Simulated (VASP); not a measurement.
# Mg (I4/mmm) in VASP: notebook

The runs below take Mg through electric field gradients, with LDA.

Everything below comes from runs of VASP 6.6.1. Logs are shortened: lines on timing, memory, paths and dates and some standing lists are left out, and cuts for length are marked.

## (1) The cell of the first run

The structure is tetragonal, space group I4/mmm (No. 139). Conventional cell: a = 3.110 Å, b = 3.110 Å, c = 4.489 Å, α = 90.00°, β = 90.00°, γ = 90.00°. Mg (site symmetry 4/mmm) has 12 Mg at 3.11 to 3.14 Å within 4.1 Å.

## (2) Electric field gradients, LDA (equal xx and yy strain of -2 %)

Input file INCAR:

```
PREC = Accurate ; ENCUT = 520
EDIFF = 1E-8 ; ISMEAR = -1
SIGMA = 0.03 ; LREAL = False
LASPH = True ; NELM = 120
ALGO = Normal ; ISIF = 2
LWAVE = False ; LCHARG = False
GGA = CA ; LEFG = True
NBANDS = 7 ; GGA_COMPAT = False
```

Input file KPOINTS:

```
regular mesh
0
Gamma
  16 16 16
```

Input file POSCAR:

```
Mg
1.0
    0.0000000000      2.1993708800      2.2442560000
    2.1993708800      0.0000000000      2.2442560000
    2.1993708800      2.1993708800      0.0000000000
Mg
1
Direct
    0.0000000000      0.0000000000      0.0000000000
```

Potentials or basis: VASP PAW LDA potentials, release 64 (Mg).

Command:

```sh
cat potpaw_LDA.64/Mg/POTCAR > POTCAR
mpirun -np 1 vasp_std > vasp.out
```

OUTCAR:

```text
PREC = Accurate
   ENCUT = 520
   EDIFF = 1E-8
   ISMEAR = -1
   LREAL = False
   LASPH = True
   NELM = 120
   ISIF = 2
   GGA = CA

 ion  position               nearest neighbor table
   1  0.000  0.000  0.000-

  LATTYP: Found a body centered tetragonal cell.
 ALAT       =     3.1103801272
 C/A-ratio  =     1.4430750636

  Lattice vectors:

 A1 = (  -2.1993708800,   0.0000000000,   2.2442560000)
 A2 = (   2.1993708800,   0.0000000000,   2.2442560000)
 A3 = (   0.0000000000,   2.1993708800,  -2.2442560000)

Analysis of symmetry for initial positions (statically):
=====================================================================
 Subroutine PRICEL returns:
 Original cell was already a primitive cell.

 Routine SETGRP: Setting up the symmetry group for a
 body centered tetragonal supercell.

 Subroutine GETGRP returns: Found 16 space group operations
 (whereof 16 operations were pure point group operations)
 out of a pool of 16 trial point group operations.

The static configuration has the point symmetry D_4h.

Analysis of symmetry for dynamics (positions and initial velocities):
=====================================================================
 Subroutine PRICEL returns:
 Original cell was already a primitive cell.

 Routine SETGRP: Setting up the symmetry group for a
 body centered tetragonal supercell.

 Subroutine GETGRP returns: Found 16 space group operations
 (whereof 16 operations were pure point group operations)
 out of a pool of 16 trial point group operations.

The dynamic configuration has the point symmetry D_4h.

 Subroutine INISYM returns: Found 16 space group operations
 (whereof 16 operations are pure point group operations),
 and found     1 'primitive' translations

----------------------------------------------------------------------------------------

                                     Primitive cell

  volume of cell :      21.7120

  direct lattice vectors                    reciprocal lattice vectors
     0.000000000  2.199370880  2.244256000    -0.227337738  0.227337738  0.222790983
     2.199370880  0.000000000  2.244256000     0.227337738 -0.227337738  0.222790983
     2.199370880  2.199370880  0.000000000     0.227337738  0.227337738 -0.222790983

  length of vectors
     3.142278992  3.142278992  3.110380127     0.391153059  0.391153059  0.391153059

  position of ions in fractional coordinates (direct lattice)
     0.000000000  0.000000000  0.000000000

  ion indices of the primitive-cell ions
   primitive index   ion index
                 1           1

----------------------------------------------------------------------------------------

 KPOINTS: regular mesh

Automatic generation of k-mesh.
 Grid dimensions read from file:
 generate k-points for:   16   16   16

 Generating k-lattice:

  Cartesian coordinates                     Fractional coordinates (reciprocal lattice)
    -0.014208609  0.014208609  0.013924436     0.062500000  0.000000000  0.000000000
     0.014208609 -0.014208609  0.013924436     0.000000000  0.062500000  0.000000000
     0.014208609  0.014208609 -0.013924436     0.000000000  0.000000000  0.062500000

  Length of vectors
     0.024447066  0.024447066  0.024447066

  Shift w.r.t. Gamma in fractional coordinates (k-lattice)
     0.000000000  0.000000000  0.000000000

 Subroutine IBZKPT returns following result:
 ===========================================

 Found    349 irreducible k-points:

 Following reciprocal coordinates:
            Coordinates               Weight
  0.000000  0.000000  0.000000      1.000000
  0.062500  0.000000  0.000000      8.000000
  0.125000  0.000000  0.000000      8.000000
  0.187500  0.000000  0.000000      8.000000
  0.250000  0.000000  0.000000      8.000000
  0.312500  0.000000  0.000000      8.000000
[... 16 lines left out ...]
 -0.125000  0.062500  0.000000      8.000000
 -0.062500  0.062500  0.000000      4.000000
 [... further k-points ...]
   k-points           NKPTS =    349   k-points in BZ     NKDIM =    349   number of bands    NBANDS=      7
   number of dos      NEDOS =    301   number of ions     NIONS =      1
   total plane-waves  NPLWV =  13824
   dimension x,y,z NGX =    24 NGY =   24 NGZ =   24
   dimension x,y,z NGXF=    48 NGYF=   48 NGZF=   48
   ions per type =               1
   NGX,Y,Z   is equivalent  to a cutoff of  12.70, 12.70, 12.83 a.u.
   NGXF,Y,Z  is equivalent  to a cutoff of  25.39, 25.39, 25.66 a.u.
 SYSTEM =  unknown system
   PREC   = accura    normal or accurate (medium, high low for compatibility)
   ISTART =      0    job   : 0-new  1-cont  2-samecut
   ICHARG =      2    charge: 1-file 2-atom 10-const
   ISPIN  =      1    spin polarized calculation?
   LNONCOLLINEAR =      F non collinear calculations
   LSORBIT =      F    spin-orbit coupling
   LASPH  =      T    aspherical Exc in radial PAW
   ENCUT  =  520.0 eV  38.22 Ry    6.18 a.u.   5.84  5.84  5.78*2*pi/ulx,y,z
   NELM   =    120;   NELMIN=  2; NELMDL= -5     # of ELM steps
   EDIFF  = 0.1E-07   stopping-criterion for ELM
   LREAL  =      F    real-space projection
   EDIFFG = 0.1E-06   stopping-criterion for IOM
   NSW    =      0    number of steps for IOM
   IBRION =     -1    ionic relax: 0-MD 1-quasi-New 2-CG
   NFREE  =      0    steps in history (QN), initial steepest desc. (CG)
   ISIF   =      2    stress and relaxation
   ISYM   =      2    0-nonsym 1-usesym 2-fastsym
   POTIM  = 0.5000    time-step for ionic-motion
   TEBEG  =    0.0;   TEEND  =   0.0 temperature during run
   PSTRESS=    0.0 pullay stress
   NELECT =       2.0000    total number of electrons
   NUPDOWN=      -1.0000    fix difference up-down
   EMIN   =  10.00;   EMAX   =-10.00  energy-range for DOS
   EFERMI =   0.00;   METHOD = LEGACY
   ISMEAR =    -1;   SIGMA  =   0.03  broadening in eV -4-tet -1-fermi 0-gaus
   EFERMI_NEDOS =   21; number of points for ismear=-14 and -15
   IALGO  =     38    algorithm
   IMIX   =      4    mixing-type and parameters
     AMIX     =   0.40;   BMIX     =  1.00
     AMIX_MAG =   1.60;   BMIX_MAG =  1.00
  volume/ion in A,a.u.               =      21.71       146.52
  Fermi-wavevector in a.u.,A,eV,Ry     =   0.739353  1.397174  7.437523  0.546643
  Thomas-Fermi vector in A             =   1.833495
   LORBIT       =      0    0 simple, 1 ext, 2 COOP (PROOUT), +10 PAW based schemes
   GGA     = CA    functional components
   LHFCALC =     F    Hartree Fock is set to
   AEXX    =    0.0000 exact exchange contribution
   IVDW    =     0    specifies the selected vdW correction
   LEPSILON=     F    determine dielectric tensor
   LRPA    =     F    only Hartree local field effects (RPA)
 non-spin polarized calculation
  energy-cutoff  :      520.00
  volume of cell :       21.71
 maximum number of plane-waves:       597
   NGX = 11   NGY = 11   NGZ = 11

 number of electron       2.0000000 magnetization

 Free energy of the ion-electron system (eV)
  ---------------------------------------------------
  ext. energy  EPLUGINS =         0.00000000
  ---------------------------------------------------
  free energy    TOTEN  =        -1.79547655 eV

  energy without entropy =       -1.79398410  energy(sigma->0) =       -1.79473033

 E-fermi :   2.7496     XC(G=0):  -8.8617

 val. band max:        2.7490848498   @ k =  -0.3750   0.2500   0.1875
 cond. band min:       2.7509386295   @ k =  -0.4375   0.1875   0.1250
 fundamental gap:      0.0018537796
 Fermi energy:         2.7496053784

 k-point     1 :       0.0000    0.0000    0.0000
  band No.  band energies     occupation
      1      -4.3982      2.00000
      2      15.3006      0.00000
      3      15.4573      0.00000
      4      15.4573      0.00000
      5      17.4917      0.00000
      6      17.4917      0.00000
      7      17.5409      0.00000

 k-point     2 :       0.0625    0.0000    0.0000
  band No.  band energies     occupation
      1      -4.3081      2.00000
      2      14.0069      0.00000
      3      15.1499      0.00000
      4      15.2669      0.00000
      5      17.5681      0.00000
      6      17.8315      0.00000
      7      17.8790      0.00000
[... 201 lines left out ...]
 k-point    23 :      -0.1250    0.0625    0.0000
  band No.  band energies     occupation
      1      -3.8229      2.00000
      2      11.1860      0.00000
      3      13.0824      0.00000
      4      15.7205      0.00000
      5      17.8495      0.00000
      6      18.1775      0.00000
      7      18.7316      0.00000

 k-point    24 :      -0.0625    0.0625    0.0000
  band No.  band energies     occupation
      1      -4.1550      2.00000
      2      13.0599      0.00000
      3      13.8057      0.00000
      4      15.6932      0.00000
      5      17.6600      0.00000
      6      17.9222      0.00000
      7      18.4473      0.00000

 [... further k-points ...]

------------------------ aborting loop because EDIFF is reached ----------------------------------------

  FORCE on cell =-STRESS in cart. coord.  units (eV):
  Direction    XX          YY          ZZ          XY          YZ          ZX
  --------------------------------------------------------------------------------------
  -------------------------------------------------------------------------------------
  Total       -0.0263645     -0.0263645     -0.0326099      0.0000000      0.0000000      0.0000000
  in kB       -1.9454993     -1.9454993     -2.4063639      0.0000000      0.0000000      0.0000000
  external PRESSURE =      -2.0991208 kB  Pullay stress =       0.0000000 kB

 VOLUME and BASIS-vectors are now :
 -----------------------------------------------------------------------------
  energy-cutoff  :      520.00
  volume of cell :       21.71
      direct lattice vectors                 reciprocal lattice vectors
     0.000000000  2.199370880  2.244256000    -0.227337738  0.227337738  0.222790983
     2.199370880  0.000000000  2.244256000     0.227337738 -0.227337738  0.222790983
     2.199370880  2.199370880  0.000000000     0.227337738  0.227337738 -0.222790983

 POSITION                                       TOTAL-FORCE (eV/Angst)
 -----------------------------------------------------------------------------------
      0.00000      0.00000      0.00000        -0.000000      0.000000      0.000000
 -----------------------------------------------------------------------------------
    total drift:                               -0.000000      0.000000     -0.000000

  FREE ENERGIE OF THE ION-ELECTRON SYSTEM (eV)
  ---------------------------------------------------
  free  energy   TOTEN  =        -1.7954765504 eV

  energy  without entropy=       -1.7939841024  energy(sigma->0) =       -1.79473033

 Electric field gradients (V/A^2)
---------------------------------------------------------------------
 ion       V_xx      V_yy      V_zz      V_xy      V_xz      V_yz
---------------------------------------------------------------------
   1       0.339     0.339    -0.678     0.000     0.000     0.000
---------------------------------------------------------------------

 Electric field gradients after diagonalization (V/A^2)
 (convention: |V_zz| > |V_xx| > |V_yy|)
----------------------------------------------------------------------
 ion       V_xx      V_yy      V_zz     asymmetry (V_yy - V_xx)/ V_zz
----------------------------------------------------------------------
   1       0.339     0.339    -0.678       0.000
----------------------------------------------------------------------

           NMR quadrupolar parameters

 Cq : quadrupolar parameter    Cq=e*Q*V_zz/h
 eta: asymmetry parameters     (V_yy - V_xx)/ V_zz
 Q  : nuclear electric quadrupole moment in mb (millibarn)
----------------------------------------------------------------------
 ion       Cq(MHz)       eta       Q (mb)
----------------------------------------------------------------------
   1      -0.002       0.000       1.000
----------------------------------------------------------------------
```

Wall time 16 s (1 thread of Intel Xeon 8481C, shared host); peak memory 0.17 GiB.

What came out:

* Free energy: -1.7955 eV
* Pressure: -0.2 GPa
* Band gap on the k mesh: zero (bands 1 and 2 overlap by 2.84 eV)
* Largest electric field gradient by atom: Mg -0.7 V/Å²

Electric field gradients, principal values (V/Å²):
```
atom  least  middle  greatest (by size)
1 Mg  0.339   0.339              -0.678
```

Caveat: the cell differs from its parent crystal (equal xx and yy strain of -2 %); without QUAD_EFG the Cq values of the log hold for a quadrupole moment of 1 mb, not for the nuclei.

(Part 1 of 2 ends here.)

The gap in the log of VASP goes by the Fermi energy; the results here count the filled bands.